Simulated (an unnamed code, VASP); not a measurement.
# One calculation of SnS2, two programs

```
Sn S
1.0
     3.66908    0.00000    0.00000
    -1.83454    3.17751    0.00000
     0.00000    0.00000    5.91650
Sn S
1 2
Direct
  0.00000 0.00000 0.00000
  0.33333 0.66667 0.25000
  0.66667 0.33333 0.75000
```

Alike in both runs: task single point; functional PBEsol; k mesh 6 × 6 × 4; no spin polarisation.

```csv
,VASP,unnamed code
version,VASP 6.6.1,unnamed code
potentials or method,"VASP PAW PBE potentials, release 64 (Sn_d, S), cutoff 500 eV","plane waves, PAW"
occupations,"gaussian, width 0.01 eV",fixed
valence electrons in the cell,26,26
```

|  | VASP | unnamed code | unnamed code less VASP |
| --- | --- | --- | --- |
| pressure (GPa) | -0.9 | -0.8 | +0.04 |
| traceless stress, the component that is largest in VASP (GPa) | 0.18 | 0.16 | -0.020 |

VASP's potentials were made for PBE, not for PBEsol.
